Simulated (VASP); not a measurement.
A run of VASP 6.6.1 is set up as follows.

File INCAR:

```
SYSTEM = K
ALGO = Normal
EDIFF = 1E-6
ENCUT = 500
GGA = PS
GGA_COMPAT = .FALSE.
ISIF = 2
ISMEAR = -1
LASPH = .TRUE.
LCHARG = .FALSE.
LREAL = .FALSE.
LWAVE = .FALSE.
NBANDS = 10
NELM = 120
PREC = Accurate
SIGMA = 0.1
```

KPOINTS

```
k-points
0
G
  3 3 5
  0 0 0
```

File POSCAR:

```
K
1.0
   10.0796055900      0.0000000000      0.0000000000
    0.0000000000     10.0796055900      0.0000000000
    0.0000000000      0.0000000000      4.3245983300
K
1
Direct
    0.0000000000      0.0000000000      0.0000000000
```

Potentials or basis: VASP PAW PBE potentials, release 64 (K_sv).

Command:

```bash
$ cat potpaw_PBE.64/K_sv/POTCAR > POTCAR
$ mpirun -np 1 vasp_std > vasp.out
```

Problem. What does it give for the band gap on the k mesh?

Solution. Zero (an odd number of electrons rules out a gap without spin polarisation).

Problem. Estimate the pressure.

Solution. 0.0 GPa.

Caveat: the PAW data sets were made with another functional, which shifts forces and pressure a little.

Cost: the PBEsol single point behind this took 54 s of wall time on one MPI rank of Intel Xeon 8481C. The host was shared with other jobs, which can slow a run.
